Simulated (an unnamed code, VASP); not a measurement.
Two plane-wave programs on TiAlF

```
CELL_PARAMETERS angstrom
3.26996 0.00000 0.00000
0.00000 3.26996 0.00000
0.00000 0.00000 4.24466
ATOMIC_POSITIONS crystal
Ti 0.50000 0.50000 0.50000
Al 0.00000 0.00000 0.00000
F 0.50000 0.50000 0.00000
```

Alike in both runs: functional PBE; k mesh 6 × 6 × 4; occupations gaussian, width 0.1 eV; no spin polarisation.

The unnamed code relaxed the structure, and its values are those at the end. VASP's run is a single point on that final structure, the one shown.

```csv
,VASP,unnamed code
version,VASP 6.6.1,unnamed code
potentials or method,"VASP PAW PBE potentials, release 64 (Ti_sv, Al, F)","scalar-relativistic, plane waves, PAW"
plane-wave cutoff (eV),520,420
valence electrons in the cell,22,22
```

VASP gave:

```
gap on the k mesh at the Fermi level (eV) : none
pressure (GPa)                            : -0.1
```

Which values does the unnamed code return?

gap on the k mesh at the Fermi level (eV): none; pressure (GPa): 0.0.

A gap of «none» marks a metal or a gap that the smearing closes. The functional is the same, so the differences come from potentials, cutoffs and numerics.

The k mesh is coarse, so the values compare programs but aren't converged.

Time and hardware:

|  | unnamed code | VASP |
| --- | --- | --- |
| wall time | 18 s | not given |
| run on | 1 thread | 1 core |
| processor | Intel Xeon at 2.5 GHz (Skylake/Cascade Lake) | Intel Xeon 8259CL |
| launch command | `dft run input.yaml --threads 1 --pin off --max-ram 2560MiB --backend cpu --events-out ev --progress --plain --runs-dir out` | `mpirun -np 1 vasp_std > vasp.out` |

Each time is that of a single run on a shared host, so it is rough. The unnamed code's time covers its whole relaxation, of 5 steps. The unnamed code was a development build. These times show the scale of the cost.
